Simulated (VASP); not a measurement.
Set up this calculation in VASP 6.6.1, as the native input.

```
Task                   : single point
Functional             : r2SCAN
Potentials or basis    : VASP PAW PBE potentials, release 64 (Hf_pv, O)
Cutoff                 : 520 eV
k mesh                 : 4 × 6 × 6
Occupations            : gaussian, width 0.02 eV
Spin                   : no spin polarisation
Dipole correction      : no
Further INCAR settings : ALGO = Normal; EDIFF = 1e-07; NBANDS = 56
```

The system is HfO2.

```xyz
12
Lattice="5.2465 0.0000 0.0000 0.0000 5.0303 0.0000 0.0000 0.0000 5.0593" Properties=species:S:1:pos:R:3 pbc="T T T"
Hf    0.1706    1.3432    1.2197
Hf    2.4527    1.3432    3.7494
Hf    2.7938    3.6871    1.2197
Hf    5.0760    3.6871    3.7494
O     1.9256    0.3522    1.9264
O     0.6976    0.3522    4.4561
O     3.8414    2.3194    2.4848
O     4.0284    2.3194    5.0145
O     1.4051    2.7109    5.0145
O     1.2181    2.7109    2.4848
O     4.5489    4.6782    1.9264
O     3.3209    4.6782    4.4561
```

One way to write it, as run:

POSCAR

```
HfO2
1.0
    5.2465233516      0.0000000000      0.0000000000
    0.0000000000      5.0303271691      0.0000000000
    0.0000000000      0.0000000000      5.0593119528
Hf O
4 8
Direct
    0.0325087540      0.2670159015      0.2410894291
    0.4674912460      0.2670159015      0.7410894291
    0.5325087540      0.7329840985      0.2410894291
    0.9674912460      0.7329840985      0.7410894291
    0.3670329682      0.0700099899      0.3807693716
    0.1329670318      0.0700099899      0.8807693716
    0.7321781064      0.4610883542      0.4911411992
    0.7678218936      0.4610883542      0.9911411992
    0.2678218936      0.5389116458      0.9911411992
    0.2321781064      0.5389116458      0.4911411992
    0.8670329682      0.9299900101      0.3807693716
    0.6329670318      0.9299900101      0.8807693716
```

INCAR.step1

```
PREC     = Accurate       # precision mode
ENCUT    = 520            # plane-wave cutoff, eV
ISMEAR   = 0              # smearing method
SIGMA    = 0.02           # smearing width, eV
LREAL    = False          # projectors in reciprocal space
LASPH    = True           # aspherical terms in the spheres
NELM     = 60             # most SCF steps
NBANDS   = 56             # bands
GGA      = PE             # functional
ALGO     = Normal         # electronic algorithm
EDIFF    = 1E-4           # SCF threshold, eV
LWAVE    = True           # write WAVECAR
LCHARG   = False          # write CHGCAR
```

INCAR.step2

```
PREC     = Accurate       # precision mode
ENCUT    = 520            # plane-wave cutoff, eV
EDIFF    = 1E-7           # SCF threshold, eV
ISMEAR   = 0              # smearing method
SIGMA    = 0.02           # smearing width, eV
LREAL    = False          # projectors in reciprocal space
LASPH    = True           # aspherical terms in the spheres
NELM     = 60             # most SCF steps
ALGO     = Normal         # electronic algorithm
ISIF     = 2              # what is computed and relaxed
LWAVE    = False          # write WAVECAR
LCHARG   = False          # write CHGCAR
METAGGA  = R2SCAN         # meta-GGA
LMIXTAU  = True         
NBANDS   = 56             # bands
ISTART   = 1
```

KPOINTS

```
Automatic mesh
0
Gamma
  4 6 6
```

Potentials or basis: VASP PAW PBE potentials, release 64 (Hf_pv, O).

The run is started by

```bash
$ cat potpaw_PBE.64/Hf_pv/POTCAR potpaw_PBE.64/O/POTCAR > POTCAR
$ cp INCAR.step1 INCAR
$ mpirun -np 1 vasp_std > vasp.out
$ cp INCAR.step2 INCAR
$ mpirun -np 1 vasp_std > vasp.out
```

It gave:

| Quantity | Value |
| --- | --- |
| Pressure | -3.5 GPa |
| Largest force | 0.066 eV/Å |
| Band gap on the k mesh | 4.90 eV (least direct gap 5.14 eV) |

Caveat: the cell stands under tension; the PAW data sets were made with another functional, which shifts forces and pressure a little; spin-orbit coupling is left out, which moves the levels of the heavy elements.

Wall time 12 min on 1 thread of Intel(R) Xeon(R) 6975P-C (Granite Rapids), with other jobs on the host, peak memory 0.43 GiB.
